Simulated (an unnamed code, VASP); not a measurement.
## One calculation of Ge, two programs

```
Ge
1.0
     4.06484    0.00000    0.00000
    -2.03242    3.52026    0.00000
     0.00000    0.00000   13.34227
Ge
8
Direct
  0.00000 0.00000 0.99957
  0.00000 0.00000 0.18793
  0.33333 0.66667 0.25058
  0.33333 0.66667 0.43692
  0.66667 0.33333 0.49957
  0.66667 0.33333 0.68793
  0.33333 0.66667 0.75058
  0.33333 0.66667 0.93692
```

Alike in both runs: functional PBE; k mesh 12 × 12 × 4; occupations gaussian, width 0.1 eV; no spin polarisation.

The unnamed code relaxed the structure, and its values are those at the end. VASP's run is a single point on that final structure, the one shown.

|  | VASP | unnamed code |
| --- | --- | --- |
| version | VASP 6.6.1 | unnamed code |
| potentials or method | VASP PAW PBE potentials, release 64 (Ge_d) | scalar-relativistic, plane waves, PAW |
| plane-wave cutoff (eV) | 520 | 420 |
| valence electrons in the cell | 112 | 112 |

The unnamed code gave:

| Item | Value |
| --- | --- |
| gap on the k mesh at the Fermi level (eV) | none |
| pressure (GPa) | 0.0 |

Estimate VASP's values.

gap on the k mesh at the Fermi level (eV): none; pressure (GPa): -0.1.

A gap of «none» marks a metal or a gap that the smearing closes.

How long it took:

|  | unnamed code | VASP |
| --- | --- | --- |
| wall time | 169 s | not given |
| run on | 1 thread | 1 core |
| processor | Arm Neoverse V1 | Intel Xeon Platinum 8488C (Sapphire Rapids) |
| launch command | `dft run input.yaml --threads 1 --pin off --max-ram 2560MiB --backend cpu --events-out ev --progress --plain --runs-dir out` | `mpirun -np 1 vasp_std > vasp.out` |

Each run was timed once on a host shared with other jobs, which can slow it. The unnamed code's time covers its whole relaxation, of 4 steps. The unnamed code was a development build. These times show the scale of the cost.
